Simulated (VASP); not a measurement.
# Nd2CdC2 (C2/m) in VASP: single point with PBE

Aim: the single point of Nd2CdC2 with PBE.

Everything below comes from runs of VASP 6.6.1. Logs are shortened: lines on timing, memory, paths and dates and some standing lists are left out, and cuts for length are marked.

### 1 The cell of the first run

It takes space group C2/m (No. 12, monoclinic). Conventional cell: a = 12.674 Å, b = 4.135 Å, c = 4.633 Å, α = 90.00°, β = 111.32°, γ = 90.00°. Within 3.2 Å of Nd (site symmetry m) lie 4 C at 2.43 to 2.44 Å. Within 4.7 Å of Cd (site symmetry 2/m) lie 8 C at 3.40 to 3.96 Å and 10 Nd at 3.65 to 3.97 Å and 4 Cd at 4.14 to 4.63 Å. C (site symmetry m) has 4 Nd at 2.43 to 2.44 Å and 4 C at 3.15 Å within 3.2 Å.

The cell was generated, and may not be a known phase.

### 2 Single point, PBE

INCAR reads:

```
PREC = Accurate ; ENCUT = 600
EDIFF = 1E-6 ; ISMEAR = 0
SIGMA = 0.2 ; LREAL = False
LASPH = True ; NELM = 200
ALGO = Normal ; ISIF = 2
LWAVE = False ; LCHARG = False
GGA = PE ; NBANDS = 29
GGA_COMPAT = False ; LMAXMIX = 6
```

KPOINTS reads:

```
regular mesh
0
Gamma
  4 4 4
```

POSCAR reads:

```
Nd2CdC2
1.0
    6.3460927390     -2.0675646685     -0.0116095354
    6.3460927390      2.0675646685     -0.0116095354
   -1.6921974815      0.0000000000      4.3129377614
Nd Cd C
2 1 2
Direct
    0.6637599413      0.6637599413      0.6626866637
    0.3362400587      0.3362400587      0.3373133363
    0.0000000000      0.0000000000      0.0000000000
    0.2719215190      0.2719215190      0.7717848505
    0.7280784810      0.7280784810      0.2282151495
```

Potentials or basis: VASP PAW PBE potentials, release 64 (Nd_3, Cd, C), 4f in core.

Launch:

```console
$ cat potpaw_PBE.64/Nd_3/POTCAR potpaw_PBE.64/Cd/POTCAR potpaw_PBE.64/C/POTCAR > POTCAR
$ mpirun -np 1 vasp_std > vasp.out
```

OUTCAR:

```text
PREC = Accurate
   ENCUT = 600
   EDIFF = 1E-6
   ISMEAR = 0
   LREAL = False
   LASPH = True
   NELM = 200
   ISIF = 2
   GGA = PE

 ion  position               nearest neighbor table
   1  0.664  0.664  0.663-   4 2.43   4 2.43   5 2.43   5 2.44   3 3.65   3 3.65   3 3.66   3 3.66
                             2 3.71   2 3.71   2 3.72   2 3.72
   2  0.336  0.336  0.337-   5 2.43   5 2.43   4 2.43   4 2.44   3 3.65   3 3.65   3 3.66   3 3.66
                             1 3.71   1 3.71   1 3.72   1 3.72
   3  0.000  0.000  0.000-   1 3.65   1 3.65   2 3.65   2 3.65   2 3.66   1 3.66   2 3.66   1 3.66

   4  0.272  0.272  0.772-   1 2.43   1 2.43   2 2.43   2 2.44
   5  0.728  0.728  0.228-   2 2.43   2 2.43   1 2.43   1 2.44

  Warning from LATTYP: Got some problem with cell dimensions!
  Tried to take original basis but could not verify dimensions!
  LATTYP: Found a base centered monoclinic cell.
 ALAT       =    12.6744097418
 B/A-ratio  =     0.3262581391
 C/A-ratio  =     0.3655420506
 COS(beta)  =    -0.3636200394

  Lattice vectors:

 A1 = (  -4.6538952575,   2.0675646685,  -4.3013282260)
 A2 = (  -4.6538952575,  -2.0675646685,  -4.3013282260)
 A3 = (  -1.6921974815,   0.0000000000,   4.3129377614)

Analysis of symmetry for initial positions (statically):
=====================================================================
 Subroutine PRICEL returns:
 Original cell was already a primitive cell.

 Routine SETGRP: Setting up the symmetry group for a
 base centered monoclinic supercell.

 Subroutine GETGRP returns: Found  4 space group operations
 (whereof  4 operations were pure point group operations)
 out of a pool of  4 trial point group operations.

The static configuration has the point symmetry C_2h.

Analysis of symmetry for dynamics (positions and initial velocities):
=====================================================================
 Subroutine PRICEL returns:
 Original cell was already a primitive cell.

 Routine SETGRP: Setting up the symmetry group for a
 base centered monoclinic supercell.

 Subroutine GETGRP returns: Found  4 space group operations
 (whereof  4 operations were pure point group operations)
 out of a pool of  4 trial point group operations.

The dynamic configuration has the point symmetry C_2h.

 Subroutine INISYM returns: Found  4 space group operations
 (whereof  4 operations are pure point group operations),
 and found     1 'primitive' translations

----------------------------------------------------------------------------------------

                                     Primitive cell

  volume of cell :     113.0985

  direct lattice vectors                    reciprocal lattice vectors
     6.346092739 -2.067564669 -0.011609535     0.078845230 -0.241830404  0.030935225
     6.346092739  2.067564669 -0.011609535     0.078845230  0.241830404  0.030935225
    -1.692197482  0.000000000  4.312937761     0.000424470  0.000000000  0.232027064

  length of vectors
     6.674417689  6.674417689  4.633029727     0.256233298  0.256233298  0.232027453

  position of ions in fractional coordinates (direct lattice)
     0.663759941  0.663759941  0.662686664
     0.336240059  0.336240059  0.337313336
     0.000000000  0.000000000  0.000000000
     0.271921519  0.271921519  0.771784850
     0.728078481  0.728078481  0.228215150

  ion indices of the primitive-cell ions
   primitive index   ion index
                 1           1
                 2           2
                 3           3
                 4           4
                 5           5

----------------------------------------------------------------------------------------

 KPOINTS: regular mesh

Automatic generation of k-mesh.
 Grid dimensions read from file:
 generate k-points for:    4    4    4

 Generating k-lattice:

  Cartesian coordinates                     Fractional coordinates (reciprocal lattice)
     0.019711308 -0.060457601  0.007733806     0.250000000  0.000000000  0.000000000
     0.019711308  0.060457601  0.007733806     0.000000000  0.250000000  0.000000000
     0.000106118  0.000000000  0.058006766    -0.000000000 -0.000000000  0.250000000

  Length of vectors
     0.064058325  0.064058325  0.058006863

  Shift w.r.t. Gamma in fractional coordinates (k-lattice)
     0.000000000  0.000000000  0.000000000

 Subroutine IBZKPT returns following result:
 ===========================================

 Found     24 irreducible k-points:

 Following reciprocal coordinates:
            Coordinates               Weight
  0.000000  0.000000  0.000000      1.000000
  0.250000 -0.000000  0.000000      4.000000
  0.500000 -0.000000  0.000000      2.000000
  0.250000  0.250000  0.000000      2.000000
  0.500000  0.250000  0.000000      4.000000
 -0.250000  0.250000  0.000000      2.000000
[... 16 lines left out ...]
 -0.250000  0.250000  0.500000      2.000000
  0.500000  0.500000  0.500000      1.000000
   k-points           NKPTS =     24   k-points in BZ     NKDIM =     24   number of bands    NBANDS=     29
   number of dos      NEDOS =    301   number of ions     NIONS =      5
   total plane-waves  NPLWV = 116640
   dimension x,y,z NGX =    54 NGY =   54 NGZ =   40
   dimension x,y,z NGXF=   108 NGYF=  108 NGZF=   80
   ions per type =               2   1   2
   NGX,Y,Z   is equivalent  to a cutoff of  13.45, 13.45, 14.35 a.u.
   NGXF,Y,Z  is equivalent  to a cutoff of  26.90, 26.90, 28.71 a.u.
 SYSTEM =  unknown system
   PREC   = accura    normal or accurate (medium, high low for compatibility)
   ISTART =      0    job   : 0-new  1-cont  2-samecut
   ICHARG =      2    charge: 1-file 2-atom 10-const
   ISPIN  =      1    spin polarized calculation?
   LNONCOLLINEAR =      F non collinear calculations
   LSORBIT =      F    spin-orbit coupling
   LASPH  =      T    aspherical Exc in radial PAW
   ENCUT  =  600.0 eV  44.10 Ry    6.64 a.u.  13.33 13.33  9.25*2*pi/ulx,y,z
   NELM   =    200;   NELMIN=  2; NELMDL= -5     # of ELM steps
   EDIFF  = 0.1E-05   stopping-criterion for ELM
   LREAL  =      F    real-space projection
   EDIFFG = 0.1E-04   stopping-criterion for IOM
   NSW    =      0    number of steps for IOM
   IBRION =     -1    ionic relax: 0-MD 1-quasi-New 2-CG
   NFREE  =      0    steps in history (QN), initial steepest desc. (CG)
   ISIF   =      2    stress and relaxation
   ISYM   =      2    0-nonsym 1-usesym 2-fastsym
   POTIM  = 0.5000    time-step for ionic-motion
   TEBEG  =    0.0;   TEEND  =   0.0 temperature during run
   PSTRESS=    0.0 pullay stress
   NELECT =      42.0000    total number of electrons
   NUPDOWN=      -1.0000    fix difference up-down
   EMIN   =  10.00;   EMAX   =-10.00  energy-range for DOS
   EFERMI =   0.00;   METHOD = LEGACY
   ISMEAR =     0;   SIGMA  =   0.20  broadening in eV -4-tet -1-fermi 0-gaus
   EFERMI_NEDOS =   21; number of points for ismear=-14 and -15
   IALGO  =     38    algorithm
   IMIX   =      4    mixing-type and parameters
     AMIX     =   0.40;   BMIX     =  1.00
     AMIX_MAG =   1.60;   BMIX_MAG =  1.00
  volume/ion in A,a.u.               =      22.62       152.65
  Fermi-wavevector in a.u.,A,eV,Ry     =   1.176718  2.223674 18.839507  1.384665
  Thomas-Fermi vector in A             =   2.313077
   LORBIT       =      0    0 simple, 1 ext, 2 COOP (PROOUT), +10 PAW based schemes
   GGA     = PE    functional components
   LHFCALC =     F    Hartree Fock is set to
   AEXX    =    0.0000 exact exchange contribution
   IVDW    =     0    specifies the selected vdW correction
   LEPSILON=     F    determine dielectric tensor
   LRPA    =     F    only Hartree local field effects (RPA)
 non-spin polarized calculation
 Gauss-broadening in eV      SIGMA  =   0.20
  energy-cutoff  :      600.00
  volume of cell :      113.10
 maximum number of plane-waves:      3796
 NGX is ok and might be reduce to    54

 number of electron      41.9999999 magnetization

 Free energy of the ion-electron system (eV)
  ---------------------------------------------------
  ext. energy  EPLUGINS =         0.00000000
  ---------------------------------------------------
  free energy    TOTEN  =       -26.17079427 eV

  energy without entropy =      -26.11519104  energy(sigma->0) =      -26.14299266

 E-fermi :   2.4654     XC(G=0):  -9.8581

 val. band max:        2.4413904329   @ k =   0.5000   0.2500   0.0000
 cond. band min:       2.5095485072   @ k =   0.5000  -0.0000   0.5000
 fundamental gap:      0.0681580743
 Fermi energy:         2.4654036197

 k-point     1 :       0.0000    0.0000    0.0000
  band No.  band energies     occupation
      1     -34.0438      2.00000
      2     -33.9416      2.00000
      3     -15.7638      2.00000
      4     -15.4721      2.00000
      5     -15.3423      2.00000
      6     -15.1646      2.00000
[... 21 lines left out ...]
     28       7.8835      0.00000
     29       8.0779      0.00000

 k-point     2 :       0.2500   -0.0000    0.0000
  band No.  band energies     occupation
      1     -34.0230      2.00000
      2     -33.9501      2.00000
      3     -15.7562      2.00000
      4     -15.5441      2.00000
      5     -15.4019      2.00000
      6     -15.1884      2.00000
[... 21 lines left out ...]
     28       7.2997      0.00000
     29       7.3899      0.00000

 k-point     3 :       0.5000   -0.0000    0.0000
  band No.  band energies     occupation
      1     -33.9865      2.00000
      2     -33.9743      2.00000
      3     -15.7749      2.00000
      4     -15.7248      2.00000
      5     -15.2623      2.00000
      6     -15.2571      2.00000
[... 21 lines left out ...]
     28       7.1731      0.00000
     29       7.3603      0.00000

 k-point     4 :       0.2500    0.2500    0.0000
  band No.  band energies     occupation
      1     -34.0381      2.00000
      2     -33.9474      2.00000
      3     -15.6932      2.00000
      4     -15.4817      2.00000
      5     -15.3514      2.00000
      6     -15.2458      2.00000
[... 597 lines left out ...]
     28       7.9447      0.00000
     29       8.2212      0.00000

 k-point    23 :      -0.2500    0.2500    0.5000
  band No.  band energies     occupation
      1     -33.9833      2.00000
      2     -33.9711      2.00000
      3     -15.8407      2.00000
      4     -15.8372      2.00000
      5     -15.4998      2.00000
      6     -15.3093      2.00000
[... 21 lines left out ...]
     28       7.1902      0.00000
     29       7.2138      0.00000

 k-point    24 :       0.5000    0.5000    0.5000
  band No.  band energies     occupation
      1     -33.9954      2.00000
      2     -33.9842      2.00000
      3     -15.8078      2.00000
      4     -15.7383      2.00000
      5     -15.1971      2.00000
      6     -15.1735      2.00000
[... 21 lines left out ...]
     28       7.0198      0.00000
     29       8.2930      0.00000

------------------------ aborting loop because EDIFF is reached ----------------------------------------

  FORCE on cell =-STRESS in cart. coord.  units (eV):
  Direction    XX          YY          ZZ          XY          YZ          ZX
  --------------------------------------------------------------------------------------
  -------------------------------------------------------------------------------------
  Total        0.1502520     -0.1455640     -0.1233417      0.0000000      0.0000000      0.0400228
  in kB        2.1285017     -2.0620905     -1.7472841      0.0000000      0.0000000      0.5669721
  external PRESSURE =      -0.5602910 kB  Pullay stress =       0.0000000 kB

 VOLUME and BASIS-vectors are now :
 -----------------------------------------------------------------------------
  energy-cutoff  :      600.00
  volume of cell :      113.10
      direct lattice vectors                 reciprocal lattice vectors
     6.346092739 -2.067564669 -0.011609535     0.078845230 -0.241830404  0.030935225
     6.346092739  2.067564669 -0.011609535     0.078845230  0.241830404  0.030935225
    -1.692197482  0.000000000  4.312937761     0.000424470  0.000000000  0.232027064

 POSITION                                       TOTAL-FORCE (eV/Angst)
 -----------------------------------------------------------------------------------
      7.30317      0.00000      2.84271        -0.053588      0.000000      0.033566
      3.69682      0.00000      1.44700         0.053588      0.000000     -0.033566
      0.00000      0.00000      0.00000        -0.000000      0.000000     -0.000000
      2.14527      0.00000      3.32235        -0.032625      0.000000      0.012817
      8.85472      0.00000      0.96737         0.032625      0.000000     -0.012817
 -----------------------------------------------------------------------------------
    total drift:                               -0.000000      0.000000      0.000000

  FREE ENERGIE OF THE ION-ELECTRON SYSTEM (eV)
  ---------------------------------------------------
  free  energy   TOTEN  =       -26.1707942711 eV

  energy  without entropy=      -26.1151910429  energy(sigma->0) =      -26.14299266
```

Wall time 3.4 min (1 thread of Intel Xeon Platinum 8175M at 2.50GHz (Skylake/Cascade Lake), shared host); peak memory 0.39 GiB.

Results:

```yaml
Free_energy: -26.1708 eV
Pressure: -0.1 GPa
Largest_force: 0.063 eV/Å
Band_gap_on_the_k_mesh: zero (bands 21 and 22 overlap by 0.97 eV)
```

Forces on the atoms (eV/Å):
```
Nd  -0.054  0.000  0.034
Nd   0.054  0.000 -0.034
Cd   0.000  0.000  0.000
C   -0.033  0.000  0.013
C    0.033  0.000 -0.013
```

Levels at points of the mesh, in eV from the Fermi level:
```
           k point  band 18  band 19  band 20  band 21  band 22  band 23  band 24  band 25
(0.00, 0.00, 0.00)    -1.50    -1.33    -1.28    -0.31     0.62     2.62     2.87     2.96
(0.50, 0.00, 0.00)    -1.07    -1.04    -1.03    -0.82     0.28     1.23     2.25     2.92
(0.50, 0.50, 0.00)    -1.44    -1.43    -1.06     0.05     1.22     2.24     2.35     2.92
(0.00, 0.00, 0.50)    -1.46    -1.34    -1.32    -1.29    -0.33    -0.32     2.94     3.73
(0.50, 0.00, 0.50)    -1.19    -1.03    -0.56    -0.23     0.04     0.06     1.83     2.11
(0.50, 0.50, 0.50)    -1.47    -1.34    -1.32    -1.28    -0.34    -0.33     2.96     3.74
```

Caveat: the k points lie up to 0.40 Å⁻¹ apart, too coarse for converged energies and pressures of a metal; spin-orbit coupling is left out, which moves the levels of the heavy elements; the 4f electrons are frozen in the core, so they carry no moment and show no levels. Spin polarisation is off, so any magnetic state and its effect on volume and gap are missing.

The gap in the log of VASP goes by the Fermi energy; the results here count the filled bands.